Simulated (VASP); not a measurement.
# ZrNb2N4: relaxation of cell and atoms with PBE

ZrNb2N4:

```
Zr Nb N
1.0
    -2.35043    2.35043    4.36876
     2.35043   -2.35043    4.36876
     2.35043    2.35043   -4.36876
Zr Nb N
1 2 4
Direct
  0.50000 0.50000 0.00000
  0.75000 0.25000 0.50000
  0.25000 0.75000 0.50000
  0.63021 0.63021 0.49347
  0.13674 0.13674 0.50653
  0.36979 0.86326 0.00000
  0.86326 0.36979 0.00000
```

The cell was built from a structure type or drawn by symmetry, and may not be a known phase.

```json
{
  "Program": "VASP 6.6.1",
  "Task": "relaxation of cell and atoms",
  "Functional": "PBE",
  "Potentials or basis": "VASP PAW PBE potentials, release 64 (Zr_sv, Nb_sv, N)",
  "Cutoff": "600 eV",
  "k mesh": "4 × 4 × 4",
  "Occupations": "gaussian, width 0.15 eV",
  "Spin": "no spin polarisation",
  "Dipole correction": "no",
  "Further INCAR settings": "ALGO = Normal; EDIFF = 1e-07; IBRION = 2; EDIFFG = -0.08; NSW = 36; ISIF = 3"
}
```

| Quantity | Value |
| --- | --- |
| Relaxed volume | 15.92 Å³/atom |
| Relaxed cell | a = 6.030 Å, b = 6.030 Å, c = 6.030 Å, α = 134.04°, β = 134.04°, γ = 67.02° |
| Space group after relaxing (to 0.1 Å) | I-42m (No. 121) |
| Energy gained by relaxing | 291.7 meV/atom |
| Ionic steps | 13 |
| Pressure after relaxing | -0.2 GPa |
| Largest force after relaxing | 0.036 eV/Å |
| Band gap on the k mesh | zero (bands 29 and 30 overlap by 0.98 eV) |

Forces in eV/Å, atoms in the order of the input:
```
Zr   0.000  0.000  0.000
Nb   0.000  0.000  0.000
Nb   0.000  0.000  0.000
N   -0.023 -0.023  0.017
N    0.023  0.023  0.017
N   -0.023  0.023 -0.017
N    0.023 -0.023 -0.017
```

Stress tensor (GPa, compression positive):
```
 0.09  0.00  0.00
 0.00  0.09  0.00
 0.00  0.00 -0.79
```

The path:
| step | energy change (eV) | largest force (eV/Å) | pressure (GPa) | volume (Å³) |
| --- | --- | --- | --- | --- |
| 1 | 0.0000 | 4.0042 | 17.50 | 96.54 |
| 2 | -0.2945 | 2.2131 | -18.95 | 119.16 |
| 3 | -1.2497 | 1.6537 | -5.96 | 107.36 |
| 4 | -1.2518 | 1.6624 | -5.30 | 106.93 |
| 5 | -1.6199 | 0.7473 | 5.08 | 103.61 |
| 6 | -1.6256 | 0.6835 | 3.84 | 103.95 |
| 7 | -1.8333 | 0.7584 | 0.93 | 107.46 |
| 8 | -1.9084 | 0.9522 | -3.87 | 114.02 |
| 9 | -1.9296 | 0.8947 | -2.25 | 111.74 |
| 10 | -2.0333 | 0.1881 | 1.76 | 110.36 |
| 11 | -2.0350 | 0.2453 | 1.30 | 110.52 |
| 12 | -2.0315 | 0.2405 | -1.97 | 112.54 |
| 13 | -2.0422 | 0.0364 | -0.21 | 111.42 |

Final structure:
```
CELL_PARAMETERS angstrom
-2.35383 2.35383 5.02749
2.35383 -2.35383 5.02749
2.35383 2.35383 -5.02749
ATOMIC_POSITIONS crystal
Zr 0.50000 0.50000 0.00000
Nb 0.75000 0.25000 0.50000
Nb 0.25000 0.75000 0.50000
N 0.59377 0.59377 0.46921
N 0.12455 0.12455 0.53078
N 0.40623 0.87545 0.00000
N 0.87545 0.40623 0.00000
```

Levels at points of the mesh, in eV from the Fermi level:
```csv
k point,band 25,band 26,band 27,band 28,band 29,band 30,band 31,band 32,band 33,band 34
"(0.00, 0.00, 0.00)",-3.30,-3.30,-2.11,-2.11,-0.34,-0.34,0.01,0.55,1.19,1.28
"(0.50, 0.00, 0.00)",-3.91,-3.86,-3.19,-2.77,-0.04,0.03,1.15,1.28,1.46,1.59
"(0.50, 0.50, 0.00)",-3.79,-3.52,-3.27,-3.19,0.53,0.70,0.94,1.37,1.52,1.89
"(0.50, 0.50, 0.50)",-3.69,-2.49,-2.20,-2.20,-0.20,-0.20,-0.02,0.72,1.17,1.55
```

It took 23 min on 1 thread of Intel(R) Xeon(R) Platinum 8375C CPU @ 2.90GHz (Ice Lake), on a shared host, peak memory 0.37 GiB.

Caveat: the k points lie up to 0.37 Å⁻¹ apart in the final cell, too coarse for converged energies and pressures of a metal; the volume moved by over 15 % at a fixed basis, so the end points are rough; the relaxation stopped at a loose force limit of 0.08 eV/Å, so its end isn't a converged minimum.
